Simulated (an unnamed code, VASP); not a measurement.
# Two plane-wave programs on CdF2

```
Cd F
1.0
     3.28410    0.00000    0.00000
    -1.64205    2.84412    0.00000
     0.00000    0.00000   28.58683
Cd F
1 2
Direct
  0.33333 0.66667 0.31483
  0.66667 0.33333 0.35802
  0.66667 0.33333 0.27164
```

Alike in both runs: task single point; functional PBE; k mesh 12 × 12 × 1; no spin polarisation.

|  | VASP | unnamed code |
| --- | --- | --- |
| version | VASP 6.6.1 | unnamed code |
| potentials or method | VASP PAW PBE potentials, release 64 (Cd, F) | plane waves, PAW |
| plane-wave cutoff (eV) | 520 | 420 |
| occupations | gaussian, width 0.01 eV | fixed |
| valence electrons in the cell | 26 | 34 |

```csv
,VASP,unnamed code,unnamed code less VASP
gap on the k mesh at the Fermi level (eV),3.06,3.08,+0.023
rms of the force components (eV/Å),0.223,0.176,-0.0467
```

Atom by atom the forces differ by 0.047 eV/Å (rms over components). VASP's potentials hold 26 valence electrons a cell and the unnamed code's 34, so a difference there can come from the potentials and not from the codes.

Run times:

- unnamed code: 7.4 s of wall time on 2 threads of an Arm Neoverse V1, started by `dft run input.yaml --threads 2 --pin off --max-ram 2764MiB --backend cpu --events-out ev --progress --plain --runs-dir out`.

Each time is that of a single run on a shared host, so it is rough. A time includes anything else that the run computed. The unnamed code was a development build.
